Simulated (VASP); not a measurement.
# NaB (P-1) in VASP: single point with PBE

Aim: the single point of NaB with PBE.

Program: VASP 6.6.1. These are calculated values, not measurements. Logs are shortened: lines on timing, memory, paths and dates and some standing lists are left out, and cuts for length are marked.

**1. The cell of the first run**

The typed cell holds 2 atoms: a = 4.041 Å, b = 3.851 Å, c = 3.758 Å, α = 56.03°, β = 57.16°, γ = 58.25°.

**2. Single point, PBE**

Input file INCAR:

```
SYSTEM = NaB
ALGO     = Normal         ! electronic algorithm
EDIFF    = 1E-6           ! SCF threshold, eV
ENCUT    = 520            ! plane-wave cutoff, eV
GGA      = PE             ! functional
ISIF     = 2              ! what is computed and relaxed
ISMEAR   = 0              ! smearing method
ISYM     = 0            
LASPH    = .True.         ! aspherical terms in the spheres
LCHARG   = .False.        ! write CHGCAR
LREAL    = .False.        ! projectors in reciprocal space
LWAVE    = .False.        ! write WAVECAR
NBANDS   = 12             ! bands
NELM     = 60             ! most SCF steps
PREC     = Accurate       ! precision mode
SIGMA    = 0.1            ! smearing width, eV
```

Input file KPOINTS:

```
k-points
0
Gamma
  6 6 6
  0 0 0
```

Input file POSCAR:

```
NaB
1.0
    0.0085811042      2.8619372275      2.8528322118
    2.7142329248      0.1331164331      2.7282968828
    2.6419451977      2.6651141714      0.2054041603
Na B
1 1
Direct
    0.0000000000      0.0000000000      0.0000000000
    0.5000000000      0.5000000000      0.5000000000
```

Potentials or basis: VASP PAW PBE potentials, release 64 (Na_pv, B).

The run is started by

```
cat potpaw_PBE.64/Na_pv/POTCAR potpaw_PBE.64/B/POTCAR > POTCAR
mpirun -np 1 vasp_std > vasp.out
```

OUTCAR:

```text
SYSTEM = NaB
   EDIFF = 1E-6
   ENCUT = 520
   GGA = PE
   ISIF = 2
   ISMEAR = 0
   ISYM = 0
   LASPH = .True.
   LREAL = .False.
   NELM = 60
   PREC = Accurate

 ion  position               nearest neighbor table
   1  0.000  0.000  0.000-
   2  0.500  0.500  0.500-

IMPORTANT INFORMATION: All symmetrisations will be switched off!
NOSYMM: (Re-)initialisation of all symmetry stuff for point group C_1.

----------------------------------------------------------------------------------------

                                     Primitive cell

  volume of cell :      38.6045

  direct lattice vectors                    reciprocal lattice vectors
     0.008581104  2.861937227  2.852832212    -0.187643468  0.172272615  0.178270834
     2.714232925  0.133116433  2.728296883     0.181721610 -0.195191392  0.195267754
     2.641945198  2.665114171  0.205404160     0.192424662  0.199972586 -0.201189611

  length of vectors
     4.040966463  3.850764111  3.758310637     0.310915447  0.330532780  0.342773315

  position of ions in fractional coordinates (direct lattice)
     0.000000000  0.000000000  0.000000000
     0.500000000  0.500000000  0.500000000

  ion indices of the primitive-cell ions
   primitive index   ion index
                 1           1
                 2           2

----------------------------------------------------------------------------------------

 KPOINTS: k-points

Automatic generation of k-mesh.
 Grid dimensions read from file:
 generate k-points for:    6    6    6

 Generating k-lattice:

  Cartesian coordinates                     Fractional coordinates (reciprocal lattice)
    -0.031273911  0.028712102  0.029711806     0.166666667  0.000000000 -0.000000000
     0.030286935 -0.032531899  0.032544626    -0.000000000  0.166666667 -0.000000000
     0.032070777  0.033328764 -0.033531602    -0.000000000 -0.000000000  0.166666667

  Length of vectors
     0.051819241  0.055088797  0.057128886

  Shift w.r.t. Gamma in fractional coordinates (k-lattice)
     0.000000000  0.000000000  0.000000000

 Subroutine IBZKPT returns following result:
 ===========================================

 Found    112 irreducible k-points:

 Following reciprocal coordinates:
            Coordinates               Weight
  0.000000  0.000000  0.000000      1.000000
  0.166667 -0.000000  0.000000      2.000000
  0.333333  0.000000  0.000000      2.000000
  0.500000 -0.000000  0.000000      1.000000
  0.000000  0.166667 -0.000000      2.000000
  0.166667  0.166667 -0.000000      2.000000
[... 16 lines left out ...]
  0.333333  0.000000  0.166667      2.000000
  0.500000 -0.000000  0.166667      2.000000
 [... further k-points ...]
   k-points           NKPTS =    112   k-points in BZ     NKDIM =    112   number of bands    NBANDS=     12
   number of dos      NEDOS =    301   number of ions     NIONS =      2
   total plane-waves  NPLWV =  25200
   dimension x,y,z NGX =    30 NGY =   30 NGZ =   28
   dimension x,y,z NGXF=    60 NGYF=   60 NGZF=   56
   ions per type =               1   1
   NGX,Y,Z   is equivalent  to a cutoff of  12.34, 12.95, 12.39 a.u.
   NGXF,Y,Z  is equivalent  to a cutoff of  24.68, 25.90, 24.77 a.u.
 SYSTEM =  NaB
   PREC   = accura    normal or accurate (medium, high low for compatibility)
   ISTART =      0    job   : 0-new  1-cont  2-samecut
   ICHARG =      2    charge: 1-file 2-atom 10-const
   ISPIN  =      1    spin polarized calculation?
   LNONCOLLINEAR =      F non collinear calculations
   LSORBIT =      F    spin-orbit coupling
   LASPH  =      T    aspherical Exc in radial PAW
   ENCUT  =  520.0 eV  38.22 Ry    6.18 a.u.   7.51  7.16  6.99*2*pi/ulx,y,z
   NELM   =     60;   NELMIN=  2; NELMDL= -5     # of ELM steps
   EDIFF  = 0.1E-05   stopping-criterion for ELM
   LREAL  =      F    real-space projection
   EDIFFG = 0.1E-04   stopping-criterion for IOM
   NSW    =      0    number of steps for IOM
   IBRION =     -1    ionic relax: 0-MD 1-quasi-New 2-CG
   NFREE  =      0    steps in history (QN), initial steepest desc. (CG)
   ISIF   =      2    stress and relaxation
   ISYM   =      0    0-nonsym 1-usesym 2-fastsym
   POTIM  = 0.5000    time-step for ionic-motion
   TEBEG  =    0.0;   TEEND  =   0.0 temperature during run
   PSTRESS=    0.0 pullay stress
   NELECT =      10.0000    total number of electrons
   NUPDOWN=      -1.0000    fix difference up-down
   EMIN   =  10.00;   EMAX   =-10.00  energy-range for DOS
   EFERMI =   0.00;   METHOD = LEGACY
   ISMEAR =     0;   SIGMA  =   0.10  broadening in eV -4-tet -1-fermi 0-gaus
   EFERMI_NEDOS =   21; number of points for ismear=-14 and -15
   IALGO  =     38    algorithm
   IMIX   =      4    mixing-type and parameters
     AMIX     =   0.40;   BMIX     =  1.00
     AMIX_MAG =   1.60;   BMIX_MAG =  1.00
  volume/ion in A,a.u.               =      19.30       130.26
  Fermi-wavevector in a.u.,A,eV,Ry     =   1.043588  1.972095 14.817765  1.089075
  Thomas-Fermi vector in A             =   2.178303
   LORBIT       =      0    0 simple, 1 ext, 2 COOP (PROOUT), +10 PAW based schemes
   GGA     = PE    functional components
   LHFCALC =     F    Hartree Fock is set to
   AEXX    =    0.0000 exact exchange contribution
   IVDW    =     0    specifies the selected vdW correction
   LEPSILON=     F    determine dielectric tensor
   LRPA    =     F    only Hartree local field effects (RPA)
 non-spin polarized calculation
 Gauss-broadening in eV      SIGMA  =   0.10
  energy-cutoff  :      520.00
  volume of cell :       38.60
 maximum number of plane-waves:      1056
   NGX = 15   NGY = 15   NGZ = 13

 number of electron      10.0000000 magnetization

 number of electron       9.9999998 magnetization

 Free energy of the ion-electron system (eV)
  ---------------------------------------------------
  ext. energy  EPLUGINS =         0.00000000
  ---------------------------------------------------
  free energy    TOTEN  =        -4.32003343 eV

  energy without entropy =       -4.31298140  energy(sigma->0) =       -4.31650742

 E-fermi :   0.8170     XC(G=0):  -8.3265

 val. band max:        0.7764605291   @ k =  -0.3333  -0.1667   0.3333
 cond. band min:       0.8175636432   @ k =  -0.3333   0.1667   0.3333
 fundamental gap:      0.0411031141
 Fermi energy:         0.8169824018

 k-point     1 :       0.0000    0.0000    0.0000
  band No.  band energies     occupation
      1     -22.2917      2.00000
      2     -22.2857      2.00000
      3     -22.2852      2.00000
      4      -6.3990      2.00000
      5       2.8168      0.00000
      6       3.0748      0.00000
      7       3.5842      0.00000
      8       7.9579      0.00000
      9       9.9476      0.00000
     10      11.1915      0.00000
     11      12.4440      0.00000
     12      13.2977      0.00000

 k-point     2 :       0.1667   -0.0000    0.0000
  band No.  band energies     occupation
      1     -22.2990      2.00000
      2     -22.2883      2.00000
      3     -22.2863      2.00000
      4      -6.0963      2.00000
      5       1.7706      0.00000
      6       2.8621      0.00000
      7       3.4179      0.00000
      8       8.5696      0.00000
      9       9.7564      0.00000
     10      11.2578      0.00000
     11      12.6388      0.00000
     12      13.6551      0.00000

 k-point     3 :       0.3333    0.0000    0.0000
  band No.  band energies     occupation
      1     -22.3177      2.00000
      2     -22.2892      2.00000
      3     -22.2885      2.00000
      4      -5.3017      2.00000
      5      -0.2010      2.00000
      6       2.6675      0.00000
      7       3.1340      0.00000
      8       8.3889      0.00000
      9      10.6879      0.00000
     10      11.4608      0.00000
     11      12.4287      0.00000
     12      14.0890      0.00000

 k-point     4 :       0.5000   -0.0000    0.0000
  band No.  band energies     occupation
      1     -22.3272      2.00000
      2     -22.2897      2.00000
      3     -22.2893      2.00000
      4      -4.6885      2.00000
      5      -1.2754      2.00000
      6       2.5821      0.00000
      7       3.0056      0.00000
      8       8.1757      0.00000
      9      11.2305      0.00000
     10      11.4797      0.00000
     11      12.2046      0.00000
     12      14.4363      0.00000

 k-point     5 :       0.0000    0.1667   -0.0000
  band No.  band energies     occupation
      1     -22.2992      2.00000
      2     -22.2915      2.00000
      3     -22.2862      2.00000
      4      -6.0490      2.00000
      5       2.1884      0.00000
      6       2.6636      0.00000
      7       3.1343      0.00000
      8       8.3052      0.00000
      9      10.3283      0.00000
     10      10.4636      0.00000
     11      12.4228      0.00000
     12      13.3751      0.00000

 k-point     6 :       0.1667    0.1667   -0.0000
  band No.  band energies     occupation
      1     -22.2970      2.00000
      2     -22.2950      2.00000
      3     -22.2883      2.00000
      4      -5.9570      2.00000
      5       2.0796      0.00000
      6       2.6348      0.00000
      7       2.8757      0.00000
      8       8.8012      0.00000
      9       9.0461      0.00000
     10      11.8274      0.00000
     11      12.1258      0.00000
     12      12.5136      0.00000

 k-point     7 :       0.3333    0.1667    0.0000
  band No.  band energies     occupation
      1     -22.3110      2.00000
      2     -22.2955      2.00000
      3     -22.2916      2.00000
      4      -5.3331      2.00000
      5       0.5615      1.99970
      6       2.2628      0.00000
      7       2.6496      0.00000
      8       8.6741      0.00000
      9       9.7090      0.00000
     10      11.1206      0.00000
     11      12.7654      0.00000
     12      13.3757      0.00000

 k-point     8 :       0.5000    0.1667    0.0000
  band No.  band energies     occupation
      1     -22.3224      2.00000
      2     -22.2984      2.00000
      3     -22.2917      2.00000
      4      -4.5718      2.00000
      5      -0.8238      2.00000
      6       1.9386      0.00000
      7       2.5169      0.00000
      8       8.7184      0.00000
      9      10.5201      0.00000
     10      10.8656      0.00000
     11      12.5012      0.00000
     12      14.5905      0.00000
[... 166 lines left out ...]
 k-point    20 :       0.5000    0.5000   -0.0000
  band No.  band energies     occupation
      1     -22.3296      2.00000
      2     -22.3056      2.00000
      3     -22.2963      2.00000
      4      -3.9507      2.00000
      5      -0.6530      2.00000
      6       1.6463      0.00000
      7       1.9243      0.00000
      8       6.8161      0.00000
      9       7.7057      0.00000
     10      11.9696      0.00000
     11      14.9726      0.00000
     12      15.4256      0.00000

 k-point    21 :       0.0000    0.0000    0.1667
  band No.  band energies     occupation
      1     -22.3003      2.00000
      2     -22.2915      2.00000
      3     -22.2869      2.00000
      4      -6.0199      2.00000
      5       2.3952      0.00000
      6       2.6154      0.00000
      7       2.9413      0.00000
      8       8.2396      0.00000
      9      10.4958      0.00000
     10      10.6231      0.00000
     11      11.6680      0.00000
     12      13.3203      0.00000

 k-point    22 :       0.1667   -0.0000    0.1667
  band No.  band energies     occupation
      1     -22.2966      2.00000
      2     -22.2949      2.00000
      3     -22.2885      2.00000
      4      -5.9605      2.00000
      5       2.0788      0.00000
      6       2.6263      0.00000
      7       2.8938      0.00000
      8       8.7869      0.00000
      9       9.0734      0.00000
     10      11.7947      0.00000
     11      12.1059      0.00000
     12      12.5328      0.00000

 k-point    23 :       0.3333    0.0000    0.1667
  band No.  band energies     occupation
      1     -22.3075      2.00000
      2     -22.2969      2.00000
      3     -22.2926      2.00000
      4      -5.3632      2.00000
      5       0.6720      1.95964
      6       2.2603      0.00000
      7       2.5109      0.00000
      8       8.6095      0.00000
      9       9.9561      0.00000
     10      11.2423      0.00000
     11      12.5002      0.00000
     12      13.8913      0.00000

 k-point    24 :       0.5000   -0.0000    0.1667
  band No.  band energies     occupation
      1     -22.3205      2.00000
      2     -22.2993      2.00000
      3     -22.2925      2.00000
      4      -4.5874      2.00000
      5      -0.7520      2.00000
      6       1.9808      0.00000
      7       2.3624      0.00000
      8       8.6534      0.00000
      9      10.6736      0.00000
     10      11.0380      0.00000
     11      12.2134      0.00000
     12      15.2839      0.00000

 [... further k-points ...]
[... 5 lines left out ...]
  --------------------------------------------------------------------------------------
  -------------------------------------------------------------------------------------
  Total        0.0701851     -0.0461551      0.0138168     -0.0672582      0.2598290      0.0752618
  in kB        2.9128472     -1.9155439      0.5734286     -2.7913729     10.7835150      3.1235439
  external PRESSURE =       0.5235773 kB  Pullay stress =       0.0000000 kB

 VOLUME and BASIS-vectors are now :
 -----------------------------------------------------------------------------
  energy-cutoff  :      520.00
  volume of cell :       38.60
      direct lattice vectors                 reciprocal lattice vectors
     0.008581104  2.861937227  2.852832212    -0.187643468  0.172272615  0.178270834
     2.714232925  0.133116433  2.728296883     0.181721610 -0.195191392  0.195267754
     2.641945198  2.665114171  0.205404160     0.192424662  0.199972586 -0.201189611

 POSITION                                       TOTAL-FORCE (eV/Angst)
 -----------------------------------------------------------------------------------
      0.00000      0.00000      0.00000         0.000000     -0.000000      0.000000
      2.68238      2.83008      2.89327        -0.000000      0.000000     -0.000000
 -----------------------------------------------------------------------------------
    total drift:                                0.000001      0.000000      0.000002

  FREE ENERGIE OF THE ION-ELECTRON SYSTEM (eV)
  ---------------------------------------------------
  free  energy   TOTEN  =        -4.3200334334 eV

  energy  without entropy=       -4.3129813995  energy(sigma->0) =       -4.31650742
```

It took 28 s on 1 thread of Intel Xeon Platinum 8488C (Sapphire Rapids), shared host; peak memory 0.18 GiB.

What came out:

```
Free energy            : -4.3200 eV
Pressure               : 0.1 GPa
Band gap on the k mesh : zero (band 5 reaches 2.82 eV, above the bottom of band 6 at 0.07 eV)
```

Levels at points of the mesh, in eV from the Fermi level:
| k point | band 2 | band 3 | band 4 | band 5 | band 6 | band 7 | band 8 | band 9 |
| --- | --- | --- | --- | --- | --- | --- | --- | --- |
| (0.00, 0.00, 0.00) | -23.10 | -23.10 | -7.22 | 2.00 | 2.26 | 2.77 | 7.14 | 9.13 |
| (0.50, 0.00, 0.00) | -23.11 | -23.11 | -5.51 | -2.09 | 1.77 | 2.19 | 7.36 | 10.41 |
| (0.00, 0.50, 0.00) | -23.11 | -23.10 | -5.17 | -1.91 | 1.46 | 1.80 | 6.73 | 9.54 |
| (0.50, 0.50, 0.00) | -23.12 | -23.11 | -4.77 | -1.47 | 0.83 | 1.11 | 6.00 | 6.89 |
| (0.00, 0.00, 0.50) | -23.12 | -23.11 | -4.97 | -1.79 | 1.31 | 1.52 | 6.40 | 9.31 |
| (0.50, 0.00, 0.50) | -23.12 | -23.11 | -4.78 | -1.48 | 0.82 | 1.15 | 6.00 | 6.93 |
| (0.00, 0.50, 0.50) | -23.12 | -23.11 | -4.83 | -1.47 | 0.34 | 1.60 | 5.52 | 7.44 |
| (0.50, 0.50, 0.50) | -23.11 | -23.11 | -5.53 | -2.10 | 1.80 | 2.20 | 7.41 | 10.45 |
